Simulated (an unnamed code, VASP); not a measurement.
# ZrTi7C8 in VASP and in the unnamed code

File INCAR:

```
SYSTEM = ZrTi7C8
  PREC = Accurate
  ENCUT = 600
  EDIFF = 1E-7
  ISMEAR = 0
  SIGMA = 0.1
  LREAL = Auto
  LASPH = .True.
  NELM = 80
  ALGO = Normal
  ISIF = 3
  LWAVE = .False.
  LCHARG = .False.
  GGA = PS
  IBRION = 2
  NSW = 100
  EDIFFG = -0.005
```

KPOINTS

```
Automatic mesh
0
Gamma
  8 8 8
  0 0 0
```

The input POSCAR:

```
ZrTi7C8
1.0
   -4.3473383814      4.3473383814      0.0000000000
   -4.3473383814      0.0000000000      4.3473383814
    0.0000000000      4.3473383814      4.3473383814
Zr Ti C
1 7 8
Direct
    0.0000000000      0.0000000000      0.0000000000
    0.5000000000      0.0000000000      0.0000000000
    0.0000000000      0.5000000000      0.0000000000
    0.0000000000      0.0000000000      0.5000000000
    0.5000000000      0.5000000000      0.0000000000
    0.5000000000      0.0000000000      0.5000000000
    0.0000000000      0.5000000000      0.5000000000
    0.5000000000      0.5000000000      0.5000000000
    0.7500000000      0.7500000000      0.7500000000
    0.2559280026      0.7440719974      0.7440719974
    0.7440719974      0.2559280026      0.7440719974
    0.7440719974      0.7440719974      0.2559280026
    0.2559280026      0.2559280026      0.7440719974
    0.2559280026      0.7440719974      0.2559280026
    0.7440719974      0.2559280026      0.2559280026
    0.2500000000      0.2500000000      0.2500000000
```

Input for the unnamed code:

```yaml
crystal:
  lattice:
    - [-4.3473383814, 4.3473383814, 0.0]
    - [-4.3473383814, 0.0, 4.3473383814]
    - [0.0, 4.3473383814, 4.3473383814]
  atoms:
    - { symbol: Zr, position: [0.0, 0.0, 0.0] }
    - { symbol: Ti, position: [0.5, 0.0, 0.0] }
    - { symbol: Ti, position: [0.0, 0.5, 0.0] }
    - { symbol: Ti, position: [0.0, 0.0, 0.5] }
    - { symbol: Ti, position: [0.5, 0.5, 0.0] }
    - { symbol: Ti, position: [0.5, 0.0, 0.5] }
    - { symbol: Ti, position: [0.0, 0.5, 0.5] }
    - { symbol: Ti, position: [0.5, 0.5, 0.5] }
    - { symbol: C, position: [0.75, 0.75, 0.75] }
    - { symbol: C, position: [0.2559280026, 0.7440719974, 0.7440719974] }
    - { symbol: C, position: [0.7440719974, 0.2559280026, 0.7440719974] }
    - { symbol: C, position: [0.7440719974, 0.7440719974, 0.2559280026] }
    - { symbol: C, position: [0.2559280026, 0.2559280026, 0.7440719974] }
    - { symbol: C, position: [0.2559280026, 0.7440719974, 0.2559280026] }
    - { symbol: C, position: [0.7440719974, 0.2559280026, 0.2559280026] }
    - { symbol: C, position: [0.25, 0.25, 0.25] }
basis:
  ecutwfc: 420
kpoints:
  mp_grid: { grid: [8, 8, 8] }
hamiltonian:
  xc: pbesol
scf:
  occupations: { method: gaussian, width: 0.1 }
output:
  forces: true
  stress: true
  eigenvalues: true
  write_density: true
  write_potential: true
  elf: true
  volumetric_format: npy
relax:
  adjacent_minimum: "off"
  f_tol: 0.005
  max_steps: 80
  cell: { stress_tol: 0.05 }
```

Alike in both runs: task relaxation of cell and atoms; functional PBEsol; k mesh 8 × 8 × 8; occupations gaussian, width 0.1 eV; no spin polarisation.

|  | VASP | unnamed code |
| --- | --- | --- |
| version | VASP 6.6.1 | unnamed code |
| potentials or method | VASP PAW PBE potentials, release 64 (Zr_sv, Ti_sv, C) | scalar-relativistic, plane waves, PAW |
| plane-wave cutoff (eV) | 600 | 420 |
| valence electrons in the cell | 128 | 128 |

The unnamed code gave:

| Property | Result |
| --- | --- |
| gap on the k mesh at the Fermi level, each at its own relaxed structure (eV) | none |
| relaxed volume (Å³/atom) | 10.27 |
| relaxed length of the cell vector where the two differ most in proportion (Å) | 6.148 |

Question: Estimate VASP's values.

Answer: gap on the k mesh at the Fermi level, each at its own relaxed structure (eV): none; relaxed volume (Å³/atom): 10.28; relaxed length of the cell vector where the two differ most in proportion (Å): 6.149.

VASP's potentials were made for PBE, not for PBEsol. A gap of «none» marks a metal or a gap that the smearing closes.

Run times:

- unnamed code: 17 s of wall time on 4 threads of an Intel Xeon Platinum 8375C (Ice Lake), started by `dft run input.yaml --threads 4 --pin off --max-ram 10240MiB --backend cpu --events-out ev --progress --plain --runs-dir out`.

Each time is that of a single run on a shared host, so it is rough. The unnamed code's time covers its whole relaxation, of 3 steps. The unnamed code was a development build.
